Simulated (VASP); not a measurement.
# AlGaN2 (P-4m2) in VASP: notebook

Runs on AlGaN2. Level: LDA. Tasks: relaxation of the atoms.

Program: VASP 6.6.1. These are calculated values, not measurements. Logs are shortened: lines on timing, memory, paths and dates and some standing lists are left out, and cuts for length are marked.

## Step 1: The cell of the first run

The structure is tetragonal, space group P-4m2 (No. 115). Conventional cell: a = 3.211 Å, b = 3.211 Å, c = 4.126 Å, α = 90.00°, β = 90.00°, γ = 90.00°. Within 2.5 Å of Al (site symmetry -4m2) lie 4 N at 1.89 Å. Within 2.6 Å of Ga (site symmetry -4m2) lie 4 N at 1.93 Å. Within 2.5 Å of N (site symmetry 2mm) lie 2 Al at 1.89 Å and 2 Ga at 1.93 Å.

## Step 2: Relaxation of the atoms, LDA (10.64 Å³/atom)

INCAR reads:

```
PREC = Accurate
ENCUT = 520
EDIFF = 1E-6
ISMEAR = 0
SIGMA = 0.05
LREAL = F
LASPH = T
NELM = 80
ALGO = Normal
ISIF = 2
LWAVE = F
LCHARG = F
GGA = CA
IBRION = 2
NSW = 50
EDIFFG = -0.01
```

KPOINTS reads:

```
regular mesh
0
Gamma
  8 8 6
```

POSCAR reads:

```
AlGaN2
1.0
    3.2111225285      0.0000000000      0.0000000000
    0.0000000000      3.2111225285      0.0000000000
    0.0000000000      0.0000000000      4.1259713368
Al Ga N
1 1 2
Direct
    0.5000000000      0.5000000000      0.5000000000
    0.0000000000      0.0000000000      0.0000000000
    0.5000000000      0.0000000000      0.7400738390
    0.0000000000      0.5000000000      0.2599261610
```

Potentials or basis: VASP PAW LDA potentials, release 64 (Al, Ga_d, N).

The run is started by

```console
cat potpaw_LDA.64/Al/POTCAR potpaw_LDA.64/Ga_d/POTCAR potpaw_LDA.64/N/POTCAR > POTCAR
mpirun -np 1 vasp_std > vasp.out
```

OUTCAR:

```text
PREC = Accurate
   ENCUT = 520
   EDIFF = 1E-6
   ISMEAR = 0
   LREAL = F
   LASPH = T
   NELM = 80
   ISIF = 2
   GGA = CA
   IBRION = 2
   NSW = 50
   EDIFFG = -0.01

 ion  position               nearest neighbor table
   1  0.500  0.500  0.500-   3 1.89   4 1.89   3 1.89   4 1.89   2 3.07   2 3.07   2 3.07   2 3.07
                             2 3.07   2 3.07   2 3.07   2 3.07
   2  0.000  0.000  0.000-   3 1.93   4 1.93   4 1.93   3 1.93   1 3.07   1 3.07   1 3.07   1 3.07
                             1 3.07   1 3.07   1 3.07   1 3.07
   3  0.500  0.000  0.740-   1 1.89   1 1.89   2 1.93   2 1.93
   4  0.000  0.500  0.260-   1 1.89   1 1.89   2 1.93   2 1.93

  LATTYP: Found a simple tetragonal cell.
 ALAT       =     3.2111225285
 C/A-ratio  =     1.2849000000

  Lattice vectors:

 A1 = (   3.2111225285,   0.0000000000,   0.0000000000)
 A2 = (   0.0000000000,   3.2111225285,   0.0000000000)
 A3 = (   0.0000000000,   0.0000000000,   4.1259713368)

Analysis of symmetry for initial positions (statically):
=====================================================================
 Subroutine PRICEL returns:
 Original cell was already a primitive cell.

 Routine SETGRP: Setting up the symmetry group for a
 simple tetragonal supercell.

 Subroutine GETGRP returns: Found  8 space group operations
 (whereof  8 operations were pure point group operations)
 out of a pool of 16 trial point group operations.

The static configuration has the point symmetry D_2d.

Analysis of symmetry for dynamics (positions and initial velocities):
=====================================================================
 Subroutine PRICEL returns:
 Original cell was already a primitive cell.

 Routine SETGRP: Setting up the symmetry group for a
 simple tetragonal supercell.

 Subroutine GETGRP returns: Found  8 space group operations
 (whereof  8 operations were pure point group operations)
 out of a pool of 16 trial point group operations.

The dynamic configuration has the point symmetry D_2d.

 Subroutine INISYM returns: Found  8 space group operations
 (whereof  8 operations are pure point group operations),
 and found     1 'primitive' translations

----------------------------------------------------------------------------------------

                                     Primitive cell

  volume of cell :      42.5442

  direct lattice vectors                    reciprocal lattice vectors
     3.211122528  0.000000000  0.000000000     0.311417578  0.000000000  0.000000000
     0.000000000  3.211122528  0.000000000     0.000000000  0.311417578  0.000000000
     0.000000000  0.000000000  4.125971337     0.000000000  0.000000000  0.242367171

  length of vectors
     3.211122528  3.211122528  4.125971337     0.311417578  0.311417578  0.242367171

  position of ions in fractional coordinates (direct lattice)
     0.500000000  0.500000000  0.500000000
     0.000000000  0.000000000  0.000000000
     0.500000000  0.000000000  0.740073839
     0.000000000  0.500000000  0.259926161

  ion indices of the primitive-cell ions
   primitive index   ion index
                 1           1
                 2           2
                 3           3
                 4           4

----------------------------------------------------------------------------------------

 KPOINTS: regular mesh

Automatic generation of k-mesh.
 Grid dimensions read from file:
 generate k-points for:    8    8    6

 Generating k-lattice:

  Cartesian coordinates                     Fractional coordinates (reciprocal lattice)
     0.038927197  0.000000000  0.000000000     0.125000000  0.000000000  0.000000000
     0.000000000  0.038927197  0.000000000     0.000000000  0.125000000  0.000000000
     0.000000000  0.000000000  0.040394528     0.000000000  0.000000000  0.166666667

  Length of vectors
     0.038927197  0.038927197  0.040394528

  Shift w.r.t. Gamma in fractional coordinates (k-lattice)
     0.000000000  0.000000000  0.000000000

 Subroutine IBZKPT returns following result:
 ===========================================

 Found     60 irreducible k-points:

 Following reciprocal coordinates:
            Coordinates               Weight
  0.000000  0.000000  0.000000      1.000000
  0.125000  0.000000  0.000000      4.000000
  0.250000  0.000000  0.000000      4.000000
  0.375000  0.000000  0.000000      4.000000
  0.500000  0.000000  0.000000      2.000000
  0.125000  0.125000  0.000000      4.000000
[... 16 lines left out ...]
  0.375000  0.125000  0.166667     16.000000
  0.500000  0.125000  0.166667      8.000000
 [... further k-points ...]
   k-points           NKPTS =     60   k-points in BZ     NKDIM =     60   number of bands    NBANDS=     17
   number of dos      NEDOS =    301   number of ions     NIONS =      4
   total plane-waves  NPLWV =  18432
   dimension x,y,z NGX =    24 NGY =   24 NGZ =   32
   dimension x,y,z NGXF=    48 NGYF=   48 NGZF=   64
   ions per type =               1   1   2
   NGX,Y,Z   is equivalent  to a cutoff of  12.43, 12.43, 12.89 a.u.
   NGXF,Y,Z  is equivalent  to a cutoff of  24.85, 24.85, 25.79 a.u.
 SYSTEM =  unknown system
   PREC   = accura    normal or accurate (medium, high low for compatibility)
   ISTART =      0    job   : 0-new  1-cont  2-samecut
   ICHARG =      2    charge: 1-file 2-atom 10-const
   ISPIN  =      1    spin polarized calculation?
   LNONCOLLINEAR =      F non collinear calculations
   LSORBIT =      F    spin-orbit coupling
   LASPH  =      T    aspherical Exc in radial PAW
   ENCUT  =  520.0 eV  38.22 Ry    6.18 a.u.   5.97  5.97  7.67*2*pi/ulx,y,z
   NELM   =     80;   NELMIN=  2; NELMDL= -5     # of ELM steps
   EDIFF  = 0.1E-05   stopping-criterion for ELM
   LREAL  =      F    real-space projection
   EDIFFG = -.1E-01   stopping-criterion for IOM
   NSW    =     50    number of steps for IOM
   IBRION =      2    ionic relax: 0-MD 1-quasi-New 2-CG
   NFREE  =      1    steps in history (QN), initial steepest desc. (CG)
   ISIF   =      2    stress and relaxation
   ISYM   =      2    0-nonsym 1-usesym 2-fastsym
   POTIM  = 0.5000    time-step for ionic-motion
   TEBEG  =    0.0;   TEEND  =   0.0 temperature during run
   PSTRESS=    0.0 pullay stress
   NELECT =      26.0000    total number of electrons
   NUPDOWN=      -1.0000    fix difference up-down
   EMIN   =  10.00;   EMAX   =-10.00  energy-range for DOS
   EFERMI =   0.00;   METHOD = LEGACY
   ISMEAR =     0;   SIGMA  =   0.05  broadening in eV -4-tet -1-fermi 0-gaus
   EFERMI_NEDOS =   21; number of points for ismear=-14 and -15
   IALGO  =     38    algorithm
   IMIX   =      4    mixing-type and parameters
     AMIX     =   0.40;   BMIX     =  1.00
     AMIX_MAG =   1.60;   BMIX_MAG =  1.00
  volume/ion in A,a.u.               =      10.64        71.78
  Fermi-wavevector in a.u.,A,eV,Ry     =   1.389268  2.625335 26.260128  1.930065
  Thomas-Fermi vector in A             =   2.513315
   LORBIT       =      0    0 simple, 1 ext, 2 COOP (PROOUT), +10 PAW based schemes
   GGA     = CA    functional components
   LHFCALC =     F    Hartree Fock is set to
   AEXX    =    0.0000 exact exchange contribution
   IVDW    =     0    specifies the selected vdW correction
   LEPSILON=     F    determine dielectric tensor
   LRPA    =     F    only Hartree local field effects (RPA)
 conjugate gradient relaxation of ions
 non-spin polarized calculation
 Gauss-broadening in eV      SIGMA  =   0.05
  energy-cutoff  :      520.00
  volume of cell :       42.54
 maximum number of plane-waves:      1176
 NGX is ok and might be reduce to    24
   NGX = 11   NGY = 11   NGZ = 15

--------------------------------------- Ionic step        1  -------------------------------------------

 number of electron      26.0000015 magnetization

 Free energy of the ion-electron system (eV)
  ---------------------------------------------------
  ext. energy  EPLUGINS =         0.00000000
  ---------------------------------------------------
  free energy    TOTEN  =       -30.23363914 eV

  energy without entropy =      -30.23363914  energy(sigma->0) =      -30.23363914

------------------------ aborting loop because EDIFF is reached ----------------------------------------

  FORCE on cell =-STRESS in cart. coord.  units (eV):
  Direction    XX          YY          ZZ          XY          YZ          ZX
  --------------------------------------------------------------------------------------
  -------------------------------------------------------------------------------------
  Total       -0.8102324     -0.8102324      1.6741824      0.0000000     -0.0000000      0.0000000
  in kB      -30.5126713    -30.5126713     63.0483004      0.0000000     -0.0000000      0.0000000
  external PRESSURE =       0.6743193 kB  Pullay stress =       0.0000000 kB
[... 61 lines left out ...]
  energy  without entropy=      -30.2351127509  energy(sigma->0) =      -30.23511275

--------------------------------------- Ionic step        3  -------------------------------------------

 number of electron      26.0000014 magnetization

 Free energy of the ion-electron system (eV)
  ---------------------------------------------------
  ext. energy  EPLUGINS =         0.00000000
  ---------------------------------------------------
  free energy    TOTEN  =       -30.23513846 eV

  energy without entropy =      -30.23513846  energy(sigma->0) =      -30.23513846

 E-fermi :   5.8342     XC(G=0): -11.8550

 val. band max:        5.6396850833   @ k =   0.0000   0.0000   0.0000
 cond. band min:       8.7009133298   @ k =   0.0000   0.0000   0.0000
 fundamental gap:      3.0612282465
 Fermi energy:         5.8341686681

 k-point     1 :       0.0000    0.0000    0.0000
  band No.  band energies     occupation
      1      -9.8746      2.00000
      2      -8.4214      2.00000
      3      -7.4628      2.00000
      4      -7.4628      2.00000
      5      -7.4146      2.00000
      6      -7.2221      2.00000
[... 9 lines left out ...]
     16      12.2437      0.00000
     17      16.9876      0.00000
[... 443 lines left out ...]
      1      -8.6406      2.00000
      2      -8.5285      2.00000
      3      -7.4486      2.00000
      4      -7.3341      2.00000
      5      -7.3172      2.00000
      6      -6.5934      2.00000
[... 9 lines left out ...]
     16      13.3345      0.00000
     17      13.8420      0.00000

 [... further k-points ...]

------------------------ aborting loop because EDIFF is reached ----------------------------------------

  FORCE on cell =-STRESS in cart. coord.  units (eV):
  Direction    XX          YY          ZZ          XY          YZ          ZX
  --------------------------------------------------------------------------------------
  -------------------------------------------------------------------------------------
  Total       -0.8054240     -0.8054240      1.6370091      0.0000000      0.0000000      0.0000000
  in kB      -30.3315922    -30.3315922     61.6483869      0.0000000      0.0000000      0.0000000
  external PRESSURE =       0.3284009 kB  Pullay stress =       0.0000000 kB
[... 19 lines left out ...]
  FREE ENERGIE OF THE ION-ELECTRON SYSTEM (eV)
  ---------------------------------------------------
  free  energy   TOTEN  =       -30.2351384594 eV

  energy  without entropy=      -30.2351384594  energy(sigma->0) =      -30.23513846

 reached required accuracy - stopping structural energy minimisation
```

Wall time 58 s (1 thread of Intel Xeon Platinum 8175M at 2.50GHz (Skylake/Cascade Lake), shared host); peak memory 0.17 GiB.

What came out:

```
Free energy               : -30.2351 eV
Energy gained by relaxing : 0.4 meV/atom
Ionic steps               : 3
Pressure after relaxing   : 0.0 GPa
Band gap on the k mesh    : 3.06 eV
```

Stress tensor (GPa, compression positive):
```
-3.03  0.00  0.00
 0.00 -3.03  0.00
 0.00  0.00  6.16
```

The path:
```csv
step,energy change (eV),largest force (eV/Å),pressure (GPa)
1,0.0000,0.1871,0.07
2,-0.0015,0.0250,0.02
3,-0.0015,0.0002,0.03
```

Final structure:
```yaml
crystal:
  lattice:
    - [3.21112, 0.00000, 0.00000]
    - [0.00000, 3.21112, 0.00000]
    - [0.00000, 0.00000, 4.12597]
  atoms:
    - { symbol: Al, position: [0.50000, 0.50000, 0.50000] }
    - { symbol: Ga, position: [0.00000, 0.00000, 0.00000] }
    - { symbol: N, position: [0.50000, 0.00000, 0.73814] }
    - { symbol: N, position: [0.00000, 0.50000, 0.26186] }
```

Levels at points of the mesh, in eV from the valence-band top:
```tsv
k point	band 9	band 10	band 11	band 12	band 13	band 14	band 15	band 16	band 17
(0.00, 0.00, 0.00)	-2.84	-2.84	-0.07	-0.07	0.00	3.06	3.30	6.60	11.35
(0.50, 0.00, 0.00)	-4.30	-2.63	-2.48	-1.33	-1.10	6.94	7.01	7.48	8.02
(0.50, 0.50, 0.00)	-5.30	-2.04	-2.04	-2.03	-2.01	3.50	3.50	6.96	9.08
(0.00, 0.00, 0.50)	-2.22	-1.87	-1.87	-1.30	-1.30	5.51	5.81	7.62	8.61
(0.50, 0.00, 0.50)	-6.31	-1.28	-0.89	-0.61	-0.20	5.17	6.42	9.26	9.55
(0.50, 0.50, 0.50)	-4.52	-4.14	-3.36	-3.36	-3.35	6.82	6.82	9.05	10.43
```

A k mesh can miss the band edges.

## Step 3: Relaxation of the atoms, LDA

INCAR reads:

```
SYSTEM = AlGaN2
ALGO = Normal
EDIFF = 1E-6
EDIFFG = -0.01
ENCUT = 520
GGA = CA
IBRION = 2
ISIF = 2
ISMEAR = 0
LASPH = .True.
LCHARG = .False.
LREAL = .False.
LWAVE = .False.
NELM = 100
NSW = 50
PREC = Accurate
SIGMA = 0.05
```

KPOINTS reads:

```
k-points
0
Gamma
  8 8 6
  0 0 0
```

POSCAR reads:

```
AlGaN2
1.0
    3.1152128962      0.0000000000      0.0000000000
    0.0000000000      3.1152128962      0.0000000000
    0.0000000000      0.0000000000      4.3839389486
Al Ga N
1 1 2
Direct
    0.5000000000      0.5000000000      0.5000000000
    0.0000000000      0.0000000000      0.0000000000
    0.5000000000      0.0000000000      0.7400738390
    0.0000000000      0.5000000000      0.2599261610
```

Potentials or basis: VASP PAW LDA potentials, release 64 (Al, Ga_d, N).

The run is started by

```console
cat potpaw_LDA.64/Al/POTCAR potpaw_LDA.64/Ga_d/POTCAR potpaw_LDA.64/N/POTCAR > POTCAR
mpirun -np 1 vasp_std > vasp.out
```

Run time: 44 s. Hardware: 1 thread of Intel Xeon Platinum 8175M at 2.50GHz (Skylake/Cascade Lake), shared host; peak memory 0.17 GiB.

The run converged. Its results:

```
Free energy                  : -30.3153 eV
Energy gained by relaxing    : 0.0 meV/atom
Ionic steps                  : 2
Pressure after relaxing      : 0.9 GPa
Largest force after relaxing : 0.007 eV/Å
Band gap on the k mesh       : 3.07 eV
```

Forces on the atoms (eV/Å):
```
Al   0.000  0.000  0.000
Ga   0.000  0.000  0.000
N    0.000  0.000  0.007
N    0.000  0.000 -0.007
```

Final structure:
```cif
data_structure
_symmetry_space_group_name_H-M 'P 1'
_symmetry_Int_Tables_number 1
_cell_length_a 3.1152
_cell_length_b 3.1152
_cell_length_c 4.3839
_cell_angle_alpha 90.000
_cell_angle_beta 90.000
_cell_angle_gamma 90.000
_cell_volume 42.54
loop_
_atom_site_label
_atom_site_type_symbol
_atom_site_fract_x
_atom_site_fract_y
_atom_site_fract_z
_atom_site_occupancy
Al1 Al 0.50000 0.50000 0.50000 1
Ga1 Ga 0.00000 0.00000 0.00000 1
N1 N 0.50000 0.00000 0.73971 1
N2 N 0.00000 0.50000 0.26029 1
```

Levels at points of the mesh, in eV from the valence-band top:
| k point | band 11 | band 12 | band 13 | band 14 | band 15 | band 16 |
| --- | --- | --- | --- | --- | --- | --- |
| (0.00, 0.00, 0.00) | -0.23 | 0.00 | 0.00 | 3.07 | 3.50 | 7.58 |
| (0.50, 0.00, 0.00) | -2.95 | -1.00 | -0.73 | 7.17 | 7.26 | 8.02 |
| (0.50, 0.50, 0.00) | -2.34 | -2.34 | -2.32 | 3.24 | 3.24 | 6.35 |
| (0.00, 0.00, 0.50) | -1.62 | -1.03 | -1.03 | 5.31 | 5.44 | 8.02 |
| (0.50, 0.00, 0.50) | -0.89 | -0.62 | -0.60 | 5.32 | 6.68 | 9.20 |
| (0.50, 0.50, 0.50) | -3.35 | -3.35 | -3.35 | 6.16 | 6.16 | 9.02 |

## Step 4: Relaxation of the atoms, LDA (10.64 Å³/atom)

INCAR reads:

```
ALGO = Normal
EDIFF = 1E-6
EDIFFG = -0.01
ENCUT = 520
IBRION = 2
ISIF = 2
ISMEAR = 0
LASPH = T
LCHARG = F
LREAL = F
LWAVE = F
NELM = 60
NSW = 50
PREC = Accurate
SIGMA = 0.05
```

KPOINTS reads:

```
k-points
0
Gamma
  8 8 6
```

POSCAR reads:

```
AlGaN2
1.0
    2.9318872435      0.0000000000      0.0000000000
    0.0000000000      2.9318872435      0.0000000000
    0.0000000000      0.0000000000      4.9493188557
Al Ga N
1 1 2
Direct
    0.5000000000      0.5000000000      0.5000000000
    0.0000000000      0.0000000000      0.0000000000
    0.5000000000      0.0000000000      0.7400738390
    0.0000000000      0.5000000000      0.2599261610
```

The run is started by

```console
cat potpaw_LDA.64/Al/POTCAR potpaw_LDA.64/Ga_d/POTCAR potpaw_LDA.64/N/POTCAR > POTCAR
mpirun -np 1 vasp_std > vasp.out
```

Wall time 47 s (1 thread of Intel Xeon Platinum 8259CL at 2.50GHz (Skylake/Cascade Lake), shared host); peak memory 0.17 GiB.

Results (log left out):

* Free energy: -29.7972 eV
* Energy gained by relaxing: 0.4 meV/atom
* Ionic steps: 3
* Pressure after relaxing: -1.0 GPa
* Band gap on the k mesh: 2.45 eV (least direct gap 2.48 eV)

Stress tensor (GPa, compression positive):
```
 11.29   0.00   0.00
  0.00  11.29   0.00
  0.00   0.00 -25.63
```

The path:
```csv
step,energy change (eV),largest force (eV/Å),pressure (GPa)
1,0.0000,0.2067,-1.01
2,-0.0014,0.0627,-1.00
3,-0.0016,0.0001,-1.02
```

Final structure:
```xyz
4
Lattice="2.9319 0.0000 0.0000 0.0000 2.9319 0.0000 0.0000 0.0000 4.9493" Properties=species:S:1:pos:R:3 pbc="T T T"
Al    1.4659    1.4659    2.4747
Ga    0.0000    0.0000    0.0000
N     1.4659    0.0000    3.6705
N     0.0000    1.4659    1.2788
```

Levels at points of the mesh, in eV from the valence-band top:
| k point | band 9 | band 10 | band 11 | band 12 | band 13 | band 14 | band 15 | band 16 | band 17 |
| --- | --- | --- | --- | --- | --- | --- | --- | --- | --- |
| (0.00, 0.00, 0.00) | -1.74 | -1.74 | -1.29 | -0.03 | -0.03 | 2.45 | 3.96 | 9.07 | 10.34 |
| (0.50, 0.00, 0.00) | -5.24 | -4.19 | -4.11 | -0.53 | -0.22 | 6.71 | 6.73 | 7.69 | 8.72 |
| (0.50, 0.50, 0.00) | -4.90 | -3.15 | -3.15 | -3.14 | -3.03 | 2.60 | 2.60 | 4.90 | 7.64 |
| (0.00, 0.00, 0.50) | -4.04 | -1.23 | -1.23 | -0.70 | -0.70 | 4.75 | 5.06 | 6.94 | 9.53 |
| (0.50, 0.00, 0.50) | -6.77 | -2.01 | -1.96 | -0.53 | -0.18 | 3.89 | 5.00 | 8.91 | 9.15 |
| (0.50, 0.50, 0.50) | -4.52 | -4.34 | -3.70 | -3.70 | -3.63 | 4.88 | 4.88 | 7.92 | 8.12 |

A k mesh can miss the band edges.

[end of part 1 of 2]
